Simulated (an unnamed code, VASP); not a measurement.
# Two plane-wave programs on Au

Contents of INCAR:

```
  ALGO = Normal
  EDIFF = 1E-6
  ENCUT = 520
  GGA = PS
  ISIF = 2
  ISMEAR = 0
  LASPH = True
  LCHARG = False
  LREAL = False
  LWAVE = False
  NBANDS = 18
  NELM = 100
  PREC = Accurate
  SIGMA = 0.15
```

The input KPOINTS:

```
k-points
0
Gamma
  18 18 10
```

POSCAR

```
Au
1.0
    2.7549984899      0.0000000000      0.0000000000
   -1.3774992450      2.3858986797      0.0000000000
    0.0000000000      0.0000000000      5.0020000000
Au
2
Direct
    0.3333333333      0.6666666667      0.7500000000
    0.6666666667      0.3333333333      0.2500000000
```

Input for the unnamed code:

```yaml
crystal:
  lattice:
    - [2.7549984899, 0.0, 0.0]
    - [-1.377499245, 2.3858986797, 0.0]
    - [0.0, 0.0, 5.002]
  atoms:
    - { symbol: Au, position: [0.3333333333, 0.6666666667, 0.75] }
    - { symbol: Au, position: [0.6666666667, 0.3333333333, 0.25] }
basis:
  ecutwfc: 420
kpoints:
  mp_grid: { grid: [18, 18, 10] }
hamiltonian:
  xc: pbesol
scf:
  occupations: { method: gaussian, width: 0.15 }
output:
  forces: true
  stress: true
  eigenvalues: true
```

Change from the starting cell: strain -0.050 along x and y, +0.025 along z, atoms carried along.

Alike in both runs: task single point; functional PBEsol; k mesh 18 × 18 × 10; occupations gaussian, width 0.15 eV; no spin polarisation.

|  | VASP | unnamed code |
| --- | --- | --- |
| version | VASP 6.6.1 | unnamed code |
| potentials or method | VASP PAW PBE potentials, release 64 (Au) | scalar-relativistic, plane waves, PAW |
| plane-wave cutoff (eV) | 520 | 420 |
| valence electrons in the cell | 22 | 38 |

|  | VASP | unnamed code | unnamed code less VASP |
| --- | --- | --- | --- |
| gap on the k mesh at the Fermi level (eV) | none | none | - |
| pressure (GPa) | 8.5 | 8.9 | +0.34 |
| traceless stress, the component that is largest in VASP (GPa) | -7.08 | -7.12 | -0.040 |

VASP's potentials were made for PBE, not for PBEsol. A gap of «none» marks a metal or a gap that the smearing closes. With one functional, cell and mesh, what is left measures potentials, basis and numerics. VASP's potentials hold 22 valence electrons a cell and the unnamed code's 38, so a difference there can come from the potentials and not from the codes.

Spin-orbit coupling is off throughout.

Time and hardware:

|  | unnamed code | VASP |
| --- | --- | --- |
| wall time | 6.6 s | not given |
| run on | 1 thread | 1 core |
| processor | Arm Neoverse V1 | AMD EPYC 7R13 (Zen 3) |
| launch command | `dft run input.yaml --threads 1 --pin off --max-ram 2560MiB --backend cpu --events-out ev --progress --plain --runs-dir out` | `mpirun -np 1 vasp_std > vasp.out` |

Each time is that of a single run on a shared host, so it is rough. A time includes anything else that the run computed. The unnamed code was a development build.
